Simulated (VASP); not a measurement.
# Pd (Cmce) in VASP: relaxation of cell and atoms with PBEsol

Aim: the relaxation of cell and atoms of Pd with PBEsol.

Program: VASP 6.6.1. These are calculated values, not measurements. Logs are shortened: lines on timing, memory, paths and dates and some standing lists are left out, and cuts for length are marked.

### 1 The cell of the first run

Symmetry: Cmce, No. 64, orthorhombic system. The conventional cell has a = 4.210 Å, b = 7.136 Å, c = 4.216 Å, α = 90.00°, β = 90.00°, γ = 90.00°. Within 3.0 Å of Pd (site symmetry m) lie 7 Pd at 2.27 to 2.61 Å.

### 2 Relaxation of cell and atoms, PBEsol

File INCAR:

```
SYSTEM = Pd
PREC = Accurate
ENCUT = 500
EDIFF = 1E-7
ISMEAR = 0
SIGMA = 0.1
LREAL = .FALSE.
LASPH = .TRUE.
NELM = 120
ALGO = Normal
ISIF = 3
LWAVE = .FALSE.
LCHARG = .FALSE.
GGA = PS
IBRION = 2
NSW = 90
EDIFFG = -0.04
GGA_COMPAT = .FALSE.
NELMIN = 4
```

File KPOINTS:

```
regular mesh
0
G
  6 6 4
  0 0 0
```

File POSCAR:

```
Pd
1.0
    2.1051807153     -3.5678909111      0.0000000000
    2.1051807153      3.5678909111      0.0000000000
    0.0000000000      0.0000000000      4.2159619292
Pd
4
Direct
    0.1525000000      0.8475000000      0.0785000000
    0.6525000000      0.3475000000      0.4215000000
    0.8475000000      0.1525000000      0.9215000000
    0.3475000000      0.6525000000      0.5785000000
```

Potentials or basis: VASP PAW PBE potentials, release 64 (Pd).

Started as:

```sh
$ cat potpaw_PBE.64/Pd/POTCAR > POTCAR
$ mpirun -np 1 vasp_std > vasp.out
```

OUTCAR:

```text
SYSTEM = Pd
   PREC = Accurate
   ENCUT = 500
   EDIFF = 1E-7
   ISMEAR = 0
   LREAL = .FALSE.
   LASPH = .TRUE.
   NELM = 120
   ISIF = 3
   GGA = PS
   IBRION = 2
   NSW = 90
   EDIFFG = -0.04
   NELMIN = 4

 ion  position               nearest neighbor table
   1  0.153  0.847  0.078-   3 2.27   4 2.53   4 2.53   2 2.55   2 2.55   3 2.61   3 2.61
   2  0.653  0.347  0.422-   4 2.27   3 2.53   3 2.53   1 2.55   1 2.55   4 2.61   4 2.61
   3  0.847  0.153  0.922-   1 2.27   2 2.53   2 2.53   4 2.55   4 2.55   1 2.61   1 2.61
   4  0.347  0.653  0.578-   2 2.27   1 2.53   1 2.53   3 2.55   3 2.55   2 2.61   2 2.61

  LATTYP: Found a base centered orthorhombic cell.
 ALAT       =     4.2103614306
 B/A-ratio  =     1.6948145521
 C/A-ratio  =     1.0013301705

  Lattice vectors:

 A1 = (   2.1051807153,  -3.5678909111,   0.0000000000)
 A2 = (   2.1051807153,   3.5678909111,   0.0000000000)
 A3 = (   0.0000000000,   0.0000000000,   4.2159619292)

Analysis of symmetry for initial positions (statically):
=====================================================================
 Subroutine PRICEL returns:
 Original cell was already a primitive cell.

 Routine SETGRP: Setting up the symmetry group for a
 base centered orthorhombic supercell.

 Subroutine GETGRP returns: Found  8 space group operations
 (whereof  4 operations were pure point group operations)
 out of a pool of  8 trial point group operations.

The static configuration has the point symmetry C_2h.
 The point group associated with its full space group is D_2h.

Analysis of symmetry for dynamics (positions and initial velocities):
=====================================================================
 Subroutine PRICEL returns:
 Original cell was already a primitive cell.

 Routine SETGRP: Setting up the symmetry group for a
 base centered orthorhombic supercell.

 Subroutine GETGRP returns: Found  8 space group operations
 (whereof  4 operations were pure point group operations)
 out of a pool of  8 trial point group operations.

The dynamic configuration has the point symmetry C_2h.
 The point group associated with its full space group is D_2h.

 Subroutine INISYM returns: Found  8 space group operations
 (whereof  4 operations are pure point group operations),
 and found     1 'primitive' translations

----------------------------------------------------------------------------------------
[... 113 lines left out ...]
   EFERMI_NEDOS =   21; number of points for ismear=-14 and -15
   IALGO  =     38    algorithm
   IMIX   =      4    mixing-type and parameters
     AMIX     =   0.40;   BMIX     =  1.00
     AMIX_MAG =   1.60;   BMIX_MAG =  1.00
  volume/ion in A,a.u.               =      15.83       106.85
  Fermi-wavevector in a.u.,A,eV,Ry     =   1.404599  2.654307 26.842903  1.972898
  Thomas-Fermi vector in A             =   2.527144
   LORBIT       =      0    0 simple, 1 ext, 2 COOP (PROOUT), +10 PAW based schemes
   GGA     = PS    functional components
   LHFCALC =     F    Hartree Fock is set to
   AEXX    =    0.0000 exact exchange contribution
   IVDW    =     0    specifies the selected vdW correction
   LEPSILON=     F    determine dielectric tensor
   LRPA    =     F    only Hartree local field effects (RPA)
 conjugate gradient relaxation of ions
 non-spin polarized calculation
 Gauss-broadening in eV      SIGMA  =   0.10
  energy-cutoff  :      500.00
  volume of cell :       63.33
 maximum number of plane-waves:      1625
   NGX = 15   NGY = 15   NGZ = 15

--------------------------------------- Ionic step        1  -------------------------------------------

 number of electron      40.0000003 magnetization

 Free energy of the ion-electron system (eV)
  ---------------------------------------------------
  ext. energy  EPLUGINS =         0.00000000
  ---------------------------------------------------
  free energy    TOTEN  =       -20.67569119 eV

  energy without entropy =      -20.64102883  energy(sigma->0) =      -20.65836001

------------------------ aborting loop because EDIFF is reached ----------------------------------------

  FORCE on cell =-STRESS in cart. coord.  units (eV):
  Direction    XX          YY          ZZ          XY          YZ          ZX
  --------------------------------------------------------------------------------------
  -------------------------------------------------------------------------------------
  Total        6.1303321     14.0024868      6.3057879      0.0000000     -0.0000000      0.0000000
  in kB      155.0839863    354.2322743    159.5226339      0.0000000     -0.0000000      0.0000000
  external PRESSURE =     222.9462982 kB  Pullay stress =       0.0000000 kB
[... 95 lines left out ...]
  FREE ENERGIE OF THE ION-ELECTRON SYSTEM (eV)
  ---------------------------------------------------
  free  energy   TOTEN  =       -21.3111125601 eV

  energy  without entropy=      -21.2630474202  energy(sigma->0) =      -21.28707999

[... ionic steps 4 to 26 ...]

--------------------------------------- Ionic step       27  -------------------------------------------

 number of electron      40.0000002 magnetization

------------------------ aborting loop because EDIFF is reached ----------------------------------------
[... 71 lines left out ...]
--------------------------------------- Ionic step       29  -------------------------------------------

 number of electron      40.0000008 magnetization

 Free energy of the ion-electron system (eV)
  ---------------------------------------------------
  ext. energy  EPLUGINS =         0.00000000
  ---------------------------------------------------
  free energy    TOTEN  =       -22.66000943 eV

  energy without entropy =      -22.62947243  energy(sigma->0) =      -22.64474093

 E-fermi :   8.7275     XC(G=0): -12.8725

 val. band max:        8.7195807794   @ k =   0.0000   0.0000   0.0000
 cond. band min:       8.7339908379   @ k =   0.3333   0.1667   0.2500
 fundamental gap:      0.0144100585
 Fermi energy:         8.7275136160

 k-point     1 :       0.0000    0.0000    0.0000
  band No.  band energies     occupation
      1       1.8127      2.00000
      2       3.4566      2.00000
      3       3.7707      2.00000
      4       3.8824      2.00000
      5       3.9018      2.00000
      6       4.0500      2.00000
[... 637 lines left out ...]
     23      12.9113      0.00000
     24      13.9061      0.00000

 [... further k-points ...]
[... 5 lines left out ...]
  --------------------------------------------------------------------------------------
  -------------------------------------------------------------------------------------
  Total        0.1125167      0.0193417     -0.0567276      0.0000000      0.0000000      0.0000000
  in kB        2.8543701      0.4906675     -1.4390894      0.0000000      0.0000000      0.0000000
  external PRESSURE =       0.6353161 kB  Pullay stress =       0.0000000 kB
[... 19 lines left out ...]
  FREE ENERGIE OF THE ION-ELECTRON SYSTEM (eV)
  ---------------------------------------------------
  free  energy   TOTEN  =       -22.6600094318 eV

  energy  without entropy=      -22.6294724310  energy(sigma->0) =      -22.64474093

 reached required accuracy - stopping structural energy minimisation
```

Wall time 16 min (1 thread of Intel Xeon (Emerald Rapids), shared host); peak memory 0.2 GiB.

Results:

* Free energy: -22.6600 eV
* Relaxed volume: 15.79 Å³/atom
* Relaxed cell: a = 4.904 Å, b = 4.904 Å, c = 3.790 Å, α = 90.00°, β = 90.00°, γ = 136.13°
* Space group after relaxing (to 0.1 Å): Fmmm (No. 69)
* Energy gained by relaxing: 496.1 meV/atom
* Ionic steps: 29
* Pressure after relaxing: 0.1 GPa
* Largest force after relaxing: 0.030 eV/Å
* Band gap on the k mesh: zero (bands 20 and 21 overlap by 1.67 eV)

Forces in eV/Å, atoms in the order of the input:
```
Pd   0.000  0.024  0.018
Pd   0.000  0.024 -0.018
Pd   0.000 -0.024 -0.018
Pd   0.000 -0.024  0.018
```

Stress tensor (GPa, compression positive):
```
 0.29  0.00  0.00
 0.00  0.05  0.00
 0.00  0.00 -0.14
```

Step by step:
```
step  energy change (eV)  largest force (eV/Å)  pressure (GPa)  volume (Å³)
   1              0.0000                1.4543           22.29        63.33
   2              0.2094                0.1760          -14.35        85.55
   3             -0.6354                0.2360           -1.26        71.94
   4             -0.6376                0.2240           -0.51        71.52
   5             -0.6379                0.2190           -0.18        71.34
   6             -0.6497                0.2335           -0.10        71.23
   7             -0.6876                0.3231            0.10        70.88
   8             -0.7792                0.6381            0.29        70.12
   9             -1.0890                1.3146           -0.21        68.34
  10             -1.4775                2.0840            5.50        63.84
  11             -1.4465                1.6599           -0.52        66.57
  12             -1.6072                1.7695            0.82        65.25
  13             -1.6115                1.8112            1.71        64.86
  14             -1.6128                1.7910            1.31        65.02
  15             -1.6152                1.7860            1.31        65.01
  16             -1.6212                1.7701            1.31        64.97
  17             -1.6275                1.7469            1.38        64.88
  18             -1.6331                1.7297            1.27        64.90
  19             -1.6495                1.6781            0.94        64.93
  20             -1.6806                1.5758            0.31        65.01
  21             -1.7361                1.3737           -0.87        65.16
  22             -1.8213                0.9809           -2.95        65.47
  23             -1.8921                0.2379           -6.07        66.08
  24             -1.9335                0.1606           -4.17        65.10
  25             -1.9680                0.1363           -0.10        63.31
  26             -1.9682                0.1515            0.30        63.16
  27             -1.9770                0.0876            0.38        63.09
  28             -1.9837                0.0529            0.63        62.96
  29             -1.9843                0.0299            0.06        63.16
```

Final structure:
```
CELL_PARAMETERS angstrom
1.83189 -4.54856 0.00000
1.83189 4.54856 0.00000
0.00000 0.00000 3.78978
ATOMIC_POSITIONS crystal
Pd 0.13897 0.86103 0.99963
Pd 0.63897 0.36103 0.50037
Pd 0.86103 0.13897 0.00037
Pd 0.36103 0.63897 0.49963
```

Caveat: the k points lie up to 0.41 Å⁻¹ apart in the final cell, too coarse for converged energies and pressures of a metal; a cell axis changed by over 15 % at a fixed basis, so the end point is rough; the PAW data sets were made with another functional, which shifts forces and pressure a little.
